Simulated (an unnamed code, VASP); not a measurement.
**Li2Se: VASP beside the unnamed code**

```
Li Se
1.0
     0.00000    2.99346    2.99346
     2.99346    0.00000    2.99346
     2.99346    2.99346    0.00000
Li Se
2 1
Cartesian
  1.4967 1.4967 1.4967
  4.4902 4.4902 4.4902
  0.0000 0.0000 0.0000
```

Alike in both runs: task single point; functional PBE-based screened hybrid with a share of 0.35 of exact exchange and HFSCREEN = 0.3; k mesh 4 × 4 × 4; no spin polarisation.

|  | VASP | unnamed code |
| --- | --- | --- |
| version | VASP 6.6.1 | unnamed code |
| potentials or method | VASP PAW PBE potentials, release 64 (Li_sv, Se) | plane waves |
| plane-wave cutoff (eV) | 650 | 420 |
| occupations | gaussian, width 0.01 eV | fixed |
| valence electrons in the cell | 12 | 22 |

The unnamed code gave:

| Property | Result |
| --- | --- |
| gap on the k mesh at the Fermi level (eV) | 3.90 |
| pressure (GPa) | -0.4 |

Which values does VASP return?

gap on the k mesh at the Fermi level (eV): 3.92; pressure (GPa): -0.7.

VASP's potentials were made for PBE, not for PBE-based screened hybrid. VASP's potentials hold 12 valence electrons a cell and the unnamed code's 22, so a difference there can come from the potentials and not from the codes. The unnamed code's warnings: stress exchange threshold loose, stress scf threshold loose.

The k mesh is coarse, so the values compare programs but aren't converged.

Cost of the runs:

- unnamed code: 4.5 s of wall time on 4 threads of an Arm Neoverse V2, started by `dft run input.yaml --threads 4 --pin off --max-ram 3686MiB --backend cpu --events-out ev --progress --plain --runs-dir out`.

Each run was timed once on a shared host, so it is rough. A time includes anything else that the run computed. The unnamed code was a development build. These times show the scale of the cost.
